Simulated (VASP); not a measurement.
A run of VASP 6.6.1 is set up as follows.

Contents of INCAR:

```
ALGO = Normal ; EDIFF = 1E-6
ENCUT = 400 ; GGA = PE
GGA_COMPAT = F ; ISIF = 2
ISMEAR = 0 ; IVDW = 12
LASPH = T ; LCHARG = F
LREAL = F ; LWAVE = F
NBANDS = 48 ; NELM = 120
PREC = Accurate ; SIGMA = 0.02
```

Contents of KPOINTS:

```
k-points
0
Gamma
  2 2 2
```

Contents of POSCAR:

```
Si
1.0
    0.0000000000      5.4300000000      5.4300000000
    5.4300000000      0.0000000000      5.4300000000
    5.4300000000      5.4300000000      0.0000000000
Si
17
Direct
    0.0360868593     -0.0121135880     -0.0113069286
    0.1364005859      0.1235711318      0.1241896657
   -0.0068287671      0.0181602011      0.4950490429
    0.1366272225      0.1234242855      0.6172415842
   -0.0067708627      0.4944196117      0.0185853539
    0.1365906913      0.6163909643      0.1241734677
   -0.0066847956      0.4942157595      0.4949602631
    0.0461999413      0.6513067373      0.6517403167
    0.5072884323      0.0039384952      0.0043151291
    0.6613309307      0.1128857623      0.1134109234
    0.5076908053      0.0032381234      0.4856550428
    0.6203137013      0.1596583522      0.6101961482
    0.5076466956      0.4850708493      0.0037107028
    0.6203628115      0.6096158619      0.1602775000
    0.4308821898      0.5230494921      0.5237298541
    0.6204813724      0.6102044821      0.6106126102
    0.6107327864      0.7967174784      0.7974988238
```

Potentials or basis: VASP PAW PBE potentials, release 64 (Si).

Command:

```sh
$ cat potpaw_PBE.64/Si/POTCAR > POTCAR
$ mpirun -np 1 vasp_std > vasp.out
```

Question: Predict the largest force.

Answer: 0.030 eV/Å.

Question: What does it give for the band gap on the k mesh?

Answer: 0.04 eV.

Question: What does it give for the dispersion energy per atom?

Answer: -0.332 eV.

Stress tensor (GPa, compression positive):
```
 1.60  0.28  0.28
 0.28  1.60 -0.31
 0.28 -0.31  1.60
```

Caveat: the k points lie up to 0.50 Å⁻¹ apart.

The PBE+D3(BJ) single point behind this (17 atoms in its input) needed 1.9 min on one MPI rank of Intel Xeon 8481C. The host was shared, so the time is rough.
